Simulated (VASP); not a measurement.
A run of VASP 6.6.1:

INCAR

```
SYSTEM = Si17H6Cl4
PREC = Accurate
ENCUT = 400
EDIFF = 1E-6
ISMEAR = -1
SIGMA = 0.05
LREAL = .False.
LASPH = .True.
NELM = 120
ALGO = Normal
ISIF = 2
LWAVE = .False.
LCHARG = .False.
GGA = PE
NBANDS = 70
GGA_COMPAT = .False.
NELMDL = -8
```

The input KPOINTS:

```
Automatic mesh
0
Gamma
  2 2 1
  0 0 0
```

File POSCAR:

```
Si17H6Cl4
1.0
    7.6791800000      0.0000000000      0.0000000000
    3.8395900000      6.6503650000      0.0000000000
    0.0000000000      0.0000000000     21.8687650000
H Si Cl
6 17 4
Direct
    0.1666668792      0.1666675438      0.0457273193
    0.6666681814      0.1666675438      0.0457273193
    0.1666662146      0.6666701752      0.0457273193
    0.6666675168      0.6666701752      0.0457273193
    0.0008879795      0.4983034766      0.3573132731
    0.5022279105      0.4973711969      0.3587033836
    0.1666668792      0.1666675438      0.1143182983
    0.6666681814      0.1666675438      0.1143182983
    0.1666662146      0.6666701752      0.1143182983
    0.6666675168      0.6666701752      0.1143182983
   -0.1667236618      0.3333952347      0.1487601152
    0.3333722853      0.3334403450      0.1488241334
   -0.1666817704      0.8334429764      0.1486092150
    0.3332564352      0.8334129029      0.1487692606
   -0.1635756179      0.3275158582      0.2565622704
    0.3366906976      0.3273504537      0.2566354341
   -0.1617446016      0.8233081944      0.2556019967
    0.3388107572      0.8230074590      0.2558352061
    0.0045365352     -0.0089168038      0.2848720538
    0.5045448161     -0.0088265832      0.2853521907
    0.0043382335      0.4918978131      0.2895270949
    0.5045214517      0.4916121145      0.2899294953
    0.0237109633      0.5036264927      0.5130193680
   -0.2522540534      0.7082017303      0.4822311639
    0.0955915739      0.2276115672      0.4823180459
    0.2279159139      0.5755022469      0.4824506551
    0.0236353843      0.5034911618      0.6053702621
```

Potentials or basis: VASP PAW PBE potentials, release 64 (H, Si, Cl).

The run is started by

```sh
$ cat potpaw_PBE.64/H/POTCAR potpaw_PBE.64/Si/POTCAR potpaw_PBE.64/Cl/POTCAR > POTCAR
$ mpirun -np 1 vasp_std > vasp.out
```

Hardware: 1 thread of Intel Xeon 8259CL, with other jobs on the host.

Q: How long does it take, and how much memory?

A: It took 19 min on 1 thread of Intel Xeon 8259CL, on a shared host, peak memory 0.8 GiB. Counts: scf iterations 30, k points 4.
